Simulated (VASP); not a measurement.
Here is a VASP 6.6.1 calculation.

The input INCAR:

```
SYSTEM = Li2S
PREC     = Accurate       ! precision mode
ENCUT    = 520            ! plane-wave cutoff, eV
EDIFF    = 1E-6           ! SCF threshold, eV
ISMEAR   = -1             ! smearing method
SIGMA    = 0.069          ! smearing width, eV
LREAL    = Auto         
LASPH    = .True.         ! aspherical terms in the spheres
NELM     = 100            ! most SCF steps
ALGO     = Normal         ! electronic algorithm
ISIF     = 2              ! what is computed and relaxed
LWAVE    = .False.        ! write WAVECAR
LCHARG   = .True.         ! write CHGCAR
GGA      = PS             ! functional
LELF     = .True.         ! ELF
LVHAR    = .True.       
NBANDS   = 66             ! bands
```

The input KPOINTS:

```
Automatic mesh
0
Gamma
  2 2 2
  0 0 0
```

The input POSCAR:

```
Li2S
1.0
    0.0000000000      5.6905884330      5.6905884330
    5.6905884330      0.0000000000      5.6905884330
    5.6905884330      5.6905884330      0.0000000000
S Li
8 16
Direct
    0.0039390478     -0.0004763128     -0.0000963872
    0.0002856471      0.0014900919      0.5016009387
   -0.0040747104      0.4962022000      0.0029988990
    0.0067285660      0.5050909117      0.4967350096
    0.5070160202     -0.0115753407      0.0050529924
    0.4933409845      0.0045890685      0.4961807611
    0.4938317071      0.5006635137      0.0037574322
    0.5027104022      0.5042197365      0.4978045827
    0.1279025023      0.1108109482      0.1284391779
    0.3727425599      0.3809889830      0.3828427456
    0.1439735116      0.1041906311      0.6143006196
    0.3856169754      0.3737282225      0.8629008332
    0.1319903045      0.6247667604      0.1313810529
    0.3719943948      0.8789497007      0.3785162159
    0.1361092986      0.6236102016      0.6180742188
    0.3786444100      0.8739536444      0.8739135783
    0.6244047592      0.1299718841      0.1258478817
    0.8722572469      0.3810372206      0.3738464001
    0.6122005731      0.1273698684      0.6341714117
    0.8908612105      0.3778227024      0.8698310479
    0.6044284419      0.6246240686      0.1198149380
    0.8685969049      0.8809899994      0.3626279645
    0.6194050126      0.6142837496      0.6223208798
    0.8498892614      0.8861891981      0.8823690307
```

Potentials or basis: VASP PAW PBE potentials, release 64 (S, Li_sv).

Run with:

```console
$ cat potpaw_PBE.64/S/POTCAR potpaw_PBE.64/Li_sv/POTCAR > POTCAR
$ mpirun -np 1 vasp_std > vasp.out
```

(1) What does it give for the largest force?

(2) What does it give for the band gap on the k mesh?

Results:

(1) 0.811 eV/Å.

(2) 2.96 eV.

Caveat: the k points lie up to 0.48 Å⁻¹ apart; the atoms stand as in a frame of molecular dynamics; the structure was generated, so it needn't be the stable form of Li2S; the PAW data sets were made with another functional, which shifts forces and pressure a little.

The PBEsol single point behind this (24 atoms in its input) needed 3.2 min of wall time on one MPI rank of Intel Xeon 6975P-C (Granite Rapids). The host was shared, so the time is rough.
